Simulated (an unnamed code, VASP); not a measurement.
# Two plane-wave programs on Li3SeF

File INCAR:

```
ALGO     = Normal         # electronic algorithm
EDIFF    = 1E-6           # SCF threshold, eV
ENCUT    = 520            # plane-wave cutoff, eV
GGA      = PE             # functional
ISIF     = 2              # what is computed and relaxed
ISMEAR   = 0              # smearing method
LASPH    = T              # aspherical terms in the spheres
LCHARG   = T              # write CHGCAR
LELF     = T              # ELF
LREAL    = F              # projectors in reciprocal space
LVHAR    = T            
LWAVE    = F              # write WAVECAR
NBANDS   = 19             # bands
NELM     = 100            # most SCF steps
PREC     = Accurate       # precision mode
SIGMA    = 0.1            # smearing width, eV
```

File KPOINTS:

```
k-points
0
Gamma
  4 4 4
```

Contents of POSCAR:

```
Li3SeF
1.0
    4.0118173300      0.0000000000      0.0000000000
    0.0000000000      4.0118173300      0.0000000000
    0.0000000000      0.0000000000      4.0118173300
Li Se F
3 1 1
Direct
    0.5000000000      0.0000000000      0.0000000000
    0.0000000000      0.5000000000      0.0000000000
    0.0000000000      0.0000000000      0.5000000000
    0.5000000000      0.5000000000      0.5000000000
    0.0000000000      0.0000000000      0.0000000000
```

Input for the unnamed code:

```yaml
crystal:
  lattice:
    - [4.01181733, 0.0, 0.0]
    - [0.0, 4.01181733, 0.0]
    - [0.0, 0.0, 4.01181733]
  atoms:
    - { symbol: Li, position: [0.5, 0.0, 0.0] }
    - { symbol: Li, position: [0.0, 0.5, 0.0] }
    - { symbol: Li, position: [0.0, 0.0, 0.5] }
    - { symbol: Se, position: [0.5, 0.5, 0.5] }
    - { symbol: F, position: [0.0, 0.0, 0.0] }
basis:
  ecutwfc: 420
kpoints:
  mp_grid: { grid: [4, 4, 4] }
hamiltonian:
  xc: pbe
scf:
  occupations: { method: gaussian, width: 0.1 }
  lower_state_search: "off"
output:
  forces: true
  stress: true
  eigenvalues: true
```

Alike in both runs: task single point; functional PBE; k mesh 4 × 4 × 4; occupations gaussian, width 0.1 eV; no spin polarisation.

|  | VASP | unnamed code |
| --- | --- | --- |
| version | VASP 6.6.1 | unnamed code |
| potentials or method | VASP PAW PBE potentials, release 64 (Li_sv, Se, F) | scalar-relativistic, plane waves, PAW |
| plane-wave cutoff (eV) | 520 | 420 |
| valence electrons in the cell | 22 | 32 |

|  | VASP | unnamed code | unnamed code less VASP |
| --- | --- | --- | --- |
| gap on the k mesh at the Fermi level (eV) | 3.67 | 3.66 | -0.018 |
| least direct gap on the mesh (eV) | 4.02 | 4.02 | -0.003 |

With one functional, cell and mesh, what is left measures potentials, basis and numerics. VASP's potentials hold 22 valence electrons a cell and the unnamed code's 32, so a difference there can come from the potentials and not from the codes.

Noted on VASP's run: the cutoff is under 1.25 times that of the potentials, so the pressure is a little rough.

Time and hardware:

- unnamed code: 1.2 s of wall time on 1 thread of an Arm Neoverse V1, started by `dft run input.yaml --threads 1 --pin off --max-ram 2048MiB --backend cpu --events-out ev --progress --plain --runs-dir out`.

Each run was timed once on a shared host, so it is rough. A run may also have computed things that aren't shown. The unnamed code was a development build. These times show the scale of the cost.
